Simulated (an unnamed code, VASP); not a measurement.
# Fe in VASP and in the unnamed code

File POSCAR:

```
Fe
1.0
    2.5537611755      0.0000000000      0.0000000000
    0.0000000000      2.5537611755      0.0000000000
    0.0000000000      0.0000000000      3.6115636895
Fe
2
Direct
    0.0000000000      0.0000000000      0.0000000000
    0.5000000000      0.5000000000      0.5000000000
```

File INCAR.step1:

```
SYSTEM = Fe
PREC = Accurate
ENCUT = 600
ISMEAR = -1
SIGMA = 0.05
LREAL = .FALSE.
LASPH = .TRUE.
NELM = 150
ISPIN = 2
MAGMOM = 2.5 -2.5
LMAXMIX = 4
GGA = PE
ALGO = Normal
EDIFF = 1E-4
LWAVE = .TRUE.
LCHARG = .FALSE.
```

The input INCAR.step2:

```
SYSTEM = Fe
PREC = Accurate
ENCUT = 600
EDIFF = 1E-6
ISMEAR = -1
SIGMA = 0.05
LREAL = .FALSE.
LASPH = .TRUE.
NELM = 150
ALGO = Normal
ISIF = 3
LWAVE = .FALSE.
LCHARG = .FALSE.
ISPIN = 2
MAGMOM = 2.5 -2.5
LORBIT = 11
LMAXMIX = 4
METAGGA = R2SCAN
LMIXTAU = .TRUE.
IBRION = 2
NSW = 80
EDIFFG = -0.01
ISTART = 1
```

Contents of KPOINTS:

```
regular mesh
0
G
  12 12 9
  0 0 0
```

Input for the unnamed code:

```yaml
crystal:
  lattice:
    - [2.5537611755, 0.0, 0.0]
    - [0.0, 2.5537611755, 0.0]
    - [0.0, 0.0, 3.6115636895]
  atoms:
    - { symbol: Fe, position: [0.0, 0.0, 0.0], spin: 2.5 }
    - { symbol: Fe, position: [0.5, 0.5, 0.5], spin: -2.5 }
hamiltonian:
  xc: r2scan
  pseudopotentials:
    kind: paw
    paw:
      Fe: "pseudopotentials/Fe.paw"
basis:
  ecutwfc: 500
  fft_grid_basis: typed
kpoints:
  mp_grid: { grid: [12, 12, 9], shift: [0, 0, 0] }
magnetization:
  spin_polarized: true
scf:
  occupations: { method: fermi_dirac, width: 0.05 }
relax:
  max_steps: 60
  f_tol: 0.01
  cell: {}
```

Alike in both runs: task relaxation of cell and atoms; functional r2SCAN; k mesh 12 × 12 × 9; occupations fermi-dirac, width 0.05 eV; collinear spin.

```csv
,VASP,unnamed code
version,VASP 6.6.1,unnamed code
potentials or method,"VASP PAW PBE potentials, release 64 (Fe)","plane waves (500 eV) with PAW, scalar-relativistic"
plane-wave cutoff (eV),600,500
valence electrons in the cell,16,32
```

VASP gave:

* net moment per atom (μB): 0.00
* size of the moment on the site where the two differ most (μB): 2.44
* relaxed volume (Å³/atom): 11.36
* relaxed length of the cell vector where the two differ most in proportion (Å): 2.409

Q: Estimate the unnamed code's values.

A: net moment per atom (μB): 0.00; size of the moment on the site where the two differ most (μB): 2.35; relaxed volume (Å³/atom): 11.31; relaxed length of the cell vector where the two differ most in proportion (Å): 2.405.

VASP's potentials were made for PBE, not for r2SCAN. Site moments also hang on the region over which each program counts them. VASP's potentials hold 16 valence electrons a cell and the unnamed code's 32, so a difference there can come from the potentials and not from the codes.

How long it took:

- unnamed code: 295 s of wall time on 1 thread of an Intel Xeon Platinum 8259CL (Skylake/Cascade Lake), started by `dft run input.yaml --threads 1 --pin off --max-ram 3584MiB --backend cpu --events-out ev --progress --plain --runs-dir out`.

Each run was timed once on a host shared with other jobs, which can slow it. The unnamed code's time covers its whole relaxation, of 10 steps. The unnamed code was a development build. These times show the scale of the cost.
